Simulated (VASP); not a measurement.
# CuAu in VASP: notebook, part 2 of 2

VASP 6.6.1. The steps go on from the part before.

**3. Single point, PBE**

This run uses another cell than the first one, of 14.98 Å³/atom.

INCAR reads:

```
SYSTEM = CuAu
PREC = Accurate
ENCUT = 520
EDIFF = 1E-6
ISMEAR = 0
SIGMA = 0.1
LREAL = .FALSE.
LASPH = .TRUE.
NELM = 60
ALGO = Normal
ISIF = 2
LWAVE = .FALSE.
LCHARG = .FALSE.
GGA = PE
NBANDS = 18
```

KPOINTS reads:

```
Automatic mesh
0
G
  18 18 18
  0 0 0
```

POSCAR reads:

```
CuAu
1.0
    3.1060648577      0.0000000000      0.0000000000
    0.0000000000      3.1060648577      0.0000000000
    0.0000000000      0.0000000000      3.1060648577
Cu Au
1 1
Direct
    0.5000000000      0.5000000000      0.5000000000
    0.0000000000      0.0000000000      0.0000000000
```

Potentials or basis: VASP PAW PBE potentials, release 64 (Cu, Au).

On the command line:

```console
$ cat potpaw_PBE.64/Cu/POTCAR potpaw_PBE.64/Au/POTCAR > POTCAR
$ mpirun -np 1 vasp_std > vasp.out
```

OUTCAR:

```text
SYSTEM = CuAu
   PREC = Accurate
   ENCUT = 520
   EDIFF = 1E-6
   ISMEAR = 0
   LREAL = .FALSE.
   LASPH = .TRUE.
   NELM = 60
   ISIF = 2
   GGA = PE

 ion  position               nearest neighbor table
   1  0.500  0.500  0.500-   2 2.69   2 2.69   2 2.69   2 2.69   2 2.69   2 2.69   2 2.69   2 2.69

   2  0.000  0.000  0.000-   1 2.69   1 2.69   1 2.69   1 2.69   1 2.69   1 2.69   1 2.69   1 2.69

  LATTYP: Found a simple cubic cell.
 ALAT       =     3.1060648577

  Lattice vectors:

 A1 = (   3.1060648577,   0.0000000000,   0.0000000000)
[... 692 lines left out ...]

  FORCE on cell =-STRESS in cart. coord.  units (eV):
  Direction    XX          YY          ZZ          XY          YZ          ZX
  --------------------------------------------------------------------------------------
  -------------------------------------------------------------------------------------
  Total        0.0025571      0.0025571      0.0025571      0.0000000     -0.0000000      0.0000000
  in kB        0.1367173      0.1367173      0.1367173      0.0000000     -0.0000000      0.0000000
  external PRESSURE =       0.1367173 kB  Pullay stress =       0.0000000 kB

 VOLUME and BASIS-vectors are now :
 -----------------------------------------------------------------------------
  energy-cutoff  :      520.00
  volume of cell :       29.97
      direct lattice vectors                 reciprocal lattice vectors
     3.106064858  0.000000000  0.000000000     0.321950779  0.000000000  0.000000000
     0.000000000  3.106064858  0.000000000     0.000000000  0.321950779  0.000000000
     0.000000000  0.000000000  3.106064858     0.000000000  0.000000000  0.321950779

 POSITION                                       TOTAL-FORCE (eV/Angst)
 -----------------------------------------------------------------------------------
      1.55303      1.55303      1.55303         0.000000      0.000000      0.000000
      0.00000      0.00000      0.00000         0.000000      0.000000      0.000000
 -----------------------------------------------------------------------------------
    total drift:                                0.000000      0.000000     -0.000000

  FREE ENERGIE OF THE ION-ELECTRON SYSTEM (eV)
  ---------------------------------------------------
  free  energy   TOTEN  =        -7.0506940217 eV

  energy  without entropy=       -7.0463266330  energy(sigma->0) =       -7.04851033
```

stdout:

```text
POSCAR found type information on POSCAR CuAu
 POSCAR found :  2 types and       2 ions
 scaLAPACK will be used
 LDA part: xc-table for (Slater+PW92), standard interpolation
 POSCAR, INCAR and KPOINTS ok, starting setup
 FFT: planning ... GRIDC
 FFT: planning ... GRID_SOFT
 FFT: planning ... GRID
 WAVECAR not read
 entering main loop
```

Run time: 27 s. Hardware: 1 thread of Intel Xeon 6975P-C (Granite Rapids), shared host; peak memory 0.24 GiB.

Results:

* Free energy: -7.0507 eV
* Pressure: 0.0 GPa
* Band gap on the k mesh: zero (bands 11 and 12 overlap by 6.05 eV)

Caveat: spin-orbit coupling is left out, which moves the levels of the heavy elements.

**4. Relaxation of cell and atoms, PBE**

INCAR reads:

```
PREC = Accurate
ENCUT = 600
EDIFF = 1E-7
ISMEAR = 0
SIGMA = 0.1
LREAL = False
LASPH = True
NELM = 60
ALGO = Fast
ISIF = 3
LWAVE = False
LCHARG = False
GGA = PE
IBRION = 2
NSW = 100
EDIFFG = -0.01
```

KPOINTS reads:

```
regular mesh
0
Gamma
  18 18 18
```

POSCAR reads:

```
CuAu
1.0
    3.1038119163      0.0000000000      0.0000000000
    0.0000000000      3.1038119163      0.0000000000
    0.0000000000      0.0000000000      3.1038119163
Cu Au
1 1
Direct
    0.5000000000      0.5000000000      0.5000000000
    0.0000000000      0.0000000000      0.0000000000
```

Potentials or basis: VASP PAW PBE potentials, release 64 (Cu, Au).

On the command line:

```console
$ cat potpaw_PBE.64/Cu/POTCAR potpaw_PBE.64/Au/POTCAR > POTCAR
$ mpirun -np 1 vasp_std > vasp.out
```

OUTCAR:

```text
PREC = Accurate
   ENCUT = 600
   EDIFF = 1E-7
   ISMEAR = 0
   LREAL = False
   LASPH = True
   NELM = 60
   ISIF = 3
   GGA = PE
   IBRION = 2
   NSW = 100
   EDIFFG = -0.01

 ion  position               nearest neighbor table
   1  0.500  0.500  0.500-   2 2.69   2 2.69   2 2.69   2 2.69   2 2.69   2 2.69   2 2.69   2 2.69

   2  0.000  0.000  0.000-   1 2.69   1 2.69   1 2.69   1 2.69   1 2.69   1 2.69   1 2.69   1 2.69

  LATTYP: Found a simple cubic cell.
 ALAT       =     3.1038119163

  Lattice vectors:

 A1 = (   3.1038119163,   0.0000000000,   0.0000000000)
 A2 = (   0.0000000000,   3.1038119163,   0.0000000000)
 A3 = (   0.0000000000,   0.0000000000,   3.1038119163)

Analysis of symmetry for initial positions (statically):
=====================================================================
[... 272 lines left out ...]
      7       6.1154      2.00000
      8       6.1154      2.00000
      9       6.7292      2.00000
     10       6.7292      2.00000
     11       6.7292      2.00000
     12      15.1014      0.00000
     13      15.1014      0.00000
     14      15.1014      0.00000
[... 401 lines left out ...]
      2       2.8243      2.00000
      3       3.1236      2.00000
      4       4.0282      2.00000
      5       4.1026      2.00000
      6       4.6707      2.00000
      7       5.6790      2.00000
      8       5.8499      2.00000
      9       5.8789      2.00000
     10       6.2966      2.00000
     11       6.4979      2.00000
     12       9.2079      0.00000
     13      16.5347      0.00000
     14      18.7664      0.00000
     15      20.9688      0.00000

 [... further k-points ...]

------------------------ aborting loop because EDIFF is reached ----------------------------------------

  FORCE on cell =-STRESS in cart. coord.  units (eV):
  Direction    XX          YY          ZZ          XY          YZ          ZX
  --------------------------------------------------------------------------------------
  -------------------------------------------------------------------------------------
  Total        0.0006357      0.0006357      0.0006357     -0.0000000     -0.0000000      0.0000000
  in kB        0.0339613      0.0339613      0.0339613     -0.0000000     -0.0000000      0.0000000
  external PRESSURE =       0.0339613 kB  Pullay stress =       0.0000000 kB
[... 17 lines left out ...]
  FREE ENERGIE OF THE ION-ELECTRON SYSTEM (eV)
  ---------------------------------------------------
  free  energy   TOTEN  =        -7.0506002426 eV

  energy  without entropy=       -7.0462316684  energy(sigma->0) =       -7.04841596

 reached required accuracy - stopping structural energy minimisation
```

CONTCAR:

```text
CuAu
   1.00000000000000
     3.1068585132008573    0.0000000000000000    0.0000000000000000
     0.0000000000000000    3.1068585132008573    0.0000000000000000
     0.0000000000000000    0.0000000000000000    3.1068585132008573
  Cu              Au
     1     1
Direct
     0.5000000000000000    0.5000000000000000    0.5000000000000000
     0.0000000000000000    0.0000000000000000    0.0000000000000000

  0.00000000E+00  0.00000000E+00  0.00000000E+00
  0.00000000E+00  0.00000000E+00  0.00000000E+00
```

It took 2.6 min on 1 thread of Intel Xeon 6975P-C (Granite Rapids), shared host; peak memory 0.28 GiB.

What came out:

```
Free energy                           : -7.0506 eV
Relaxed volume                        : 14.99 Å³/atom
Relaxed cell                          : a = 3.107 Å, b = 3.107 Å, c = 3.107 Å, α = 90.00°, β = 90.00°, γ = 90.00°
Space group after relaxing (to 0.1 Å) : Pm-3m (No. 221)
Energy gained by relaxing             : 0.1 meV/atom
Ionic steps                           : 3
Pressure after relaxing               : 0.0 GPa
Band gap on the k mesh                : zero (bands 11 and 12 overlap by 6.05 eV)
```

The path:
```
step  energy change (eV)  largest force (eV/Å)  pressure (GPa)  volume (Å³)
   1              0.0000                0.0000            0.41        29.90
   2              0.0000                0.0000           -0.42        30.07
   3             -0.0001                0.0000            0.00        29.99
```

Final structure:
```cif
data_structure
_symmetry_space_group_name_H-M 'P 1'
_symmetry_Int_Tables_number 1
_cell_length_a 3.1069
_cell_length_b 3.1069
_cell_length_c 3.1069
_cell_angle_alpha 90.000
_cell_angle_beta 90.000
_cell_angle_gamma 90.000
_cell_volume 29.99
loop_
_atom_site_label
_atom_site_type_symbol
_atom_site_fract_x
_atom_site_fract_y
_atom_site_fract_z
_atom_site_occupancy
Cu1 Cu 0.50000 0.50000 0.50000 1
Au1 Au 0.00000 0.00000 0.00000 1
```

Caveat: spin-orbit coupling is left out, which moves the levels of the heavy elements.

**5. The runs side by side**

| task | cell | k mesh | cutoff (eV) | gap on the mesh (eV) | pressure (GPa) |
| --- | --- | --- | --- | --- | --- |
| single point | a = 3.086, b = 3.086, c = 3.138 Å, 2 atoms | 6 × 6 × 6 | 520 | none | 0.0 |
| single point | a = 3.106 Å, 2 atoms | 18 × 18 × 18 | 520 | none | 0.0 |
| relaxation of cell and atoms | relaxed from a = 3.104 Å, 2 atoms | 18 × 18 × 18 | 600 | none | 0.0 |

Alike in all rows: level PBE; potentials or basis VASP PAW PBE potentials, release 64 (Cu, Au); no spin polarisation; smearing gaussian 0.1 eV.

Caveats: spin-orbit coupling is left out, which moves the levels of the heavy elements.

Total energies depend on the potentials used, so only differences within one code and one set of settings carry meaning.
